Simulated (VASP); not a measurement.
Al8H: single point with PBE

The system is Al8H, a slab with vacuum.

```
Al H
1.0
     5.71352    0.00000    0.00000
     0.00000    8.08013    0.00000
     0.00000    0.00000   22.24328
Al H
16 2
Direct
  0.25000 0.25000 0.17983
  0.25000 0.75000 0.17983
  0.75000 0.25000 0.17983
  0.75000 0.75000 0.17983
  0.00000 0.00000 0.24405
  0.00000 0.50000 0.24405
  0.50000 0.00000 0.24405
  0.50000 0.50000 0.24405
  0.25000 0.25000 0.31026
  0.25000 0.75000 0.31026
  0.75000 0.25000 0.31026
  0.75000 0.75000 0.31026
  0.00000 0.00000 0.37060
  0.00000 0.50000 0.37060
  0.50000 0.00000 0.37060
  0.50000 0.50000 0.37060
  0.75000 0.95359 0.53244
  0.75000 0.04641 0.53244
```

```yaml
Program: VASP 6.6.1
Task: single point
Functional: PBE
Potentials_or_basis: VASP PAW PBE potentials, release 64 (Al, H)
Cutoff: 520 eV
k_mesh: 5 × 4 × 1
Occupations: gaussian, width 0.1 eV
Spin: no spin polarisation
```

| Property | Result |
| --- | --- |
| Largest force | 0.215 eV/Å |
| Band gap on the k mesh | zero (bands 25 and 26 overlap by 0.49 eV) |

Forces in eV/Å, atoms in the order of the input:
```
Al   0.000  0.002  0.212
Al   0.000 -0.002  0.212
Al   0.000  0.000  0.215
Al   0.000  0.000  0.215
Al   0.002  0.000 -0.207
Al   0.002  0.000 -0.208
Al  -0.002  0.000 -0.207
Al  -0.002  0.000 -0.208
Al   0.000 -0.002 -0.018
Al   0.000  0.002 -0.018
Al   0.000 -0.004 -0.012
Al   0.000  0.004 -0.012
Al   0.005  0.000 -0.006
Al   0.001  0.000  0.006
Al  -0.005  0.000 -0.006
Al  -0.001  0.000  0.006
H    0.000  0.000  0.017
H    0.000  0.000  0.017
```

Levels at points of the mesh, in eV from the Fermi level:
```csv
k point,band 22,band 23,band 24,band 25,band 26,band 27,band 28,band 29
"(0.00, 0.00, 0.00)",-1.45,-0.83,-0.76,-0.55,-0.15,-0.14,0.21,1.22
"(0.00, 0.50, 0.00)",-0.95,-0.95,-0.88,-0.88,0.23,0.23,0.25,0.25
```

Wall time 6.7 min on 1 thread of AMD EPYC 9R45 96-Core Processor (Zen 5), with other jobs on the host, peak memory 0.86 GiB.
